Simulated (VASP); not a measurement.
A run of VASP 6.6.1 is set up as follows.

Contents of INCAR:

```
SYSTEM = Na
ALGO     = Fast           ! electronic algorithm
EDIFF    = 1E-6           ! SCF threshold, eV
EDIFFG   = -0.05          ! ionic threshold
ENCUT    = 600            ! plane-wave cutoff, eV
GGA      = PS             ! functional
IBRION   = 2              ! ionic algorithm
ISIF     = 3              ! what is computed and relaxed
ISMEAR   = 0              ! smearing method
LASPH    = .True.         ! aspherical terms in the spheres
LCHARG   = .False.        ! write CHGCAR
LREAL    = .False.        ! projectors in reciprocal space
LWAVE    = .False.        ! write WAVECAR
NELM     = 100            ! most SCF steps
NSW      = 80             ! ionic steps
PREC     = Accurate       ! precision mode
SIGMA    = 0.1            ! smearing width, eV
```

Contents of KPOINTS:

```
k-points
0
Gamma
  6 6 2
  0 0 0
```

The input POSCAR:

```
Na
1.0
    3.1474965357      0.0000000000      0.0000000000
   -1.5737482678      2.7258119583      0.0000000000
    0.0000000000      0.0000000000     10.2796675700
Na
4
Direct
    0.0000000000      0.0000000000      0.0000000000
    0.0000000000      0.0000000000      0.5000000000
    0.3333333333      0.6666666667      0.2500000000
    0.6666666667      0.3333333333      0.7500000000
```

Potentials or basis: VASP PAW PBE potentials, release 64 (Na_pv).

Launch:

```bash
$ cat potpaw_PBE.64/Na_pv/POTCAR > POTCAR
$ mpirun -np 1 vasp_std > vasp.out
```

Task: Estimate the space group after relaxing (to 0.1 Å).

Result: P6_3/mmc (No. 194).

Task: Estimate the band gap on the k mesh.

Result: Zero (bands 14 and 15 overlap by 3.72 eV).

Task: Estimate the relaxed volume.

Result: 35.56 Å³/atom.

Task: What does it give for the relaxed cell?

Result: a = 3.725 Å, b = 3.725 Å, c = 11.840 Å, α = 90.00°, β = 90.00°, γ = 120.00°.

Stress tensor (GPa, compression positive):
```
 0.14  0.00  0.00
 0.00  0.14  0.00
 0.00  0.00 -0.04
```

Caveat: the k points lie up to 0.32 Å⁻¹ apart in the final cell, too coarse for converged energies and pressures of a metal; the volume moved by over 15 % at a fixed basis, so the end points are rough; the PAW data sets were made with another functional, which shifts forces and pressure a little.

Timing: the PBEsol cell relaxation behind this (4 atoms in its input) took 90 s (wall time) on one MPI rank of Intel Xeon 6975P-C (Granite Rapids). The host was shared, so the time is rough.
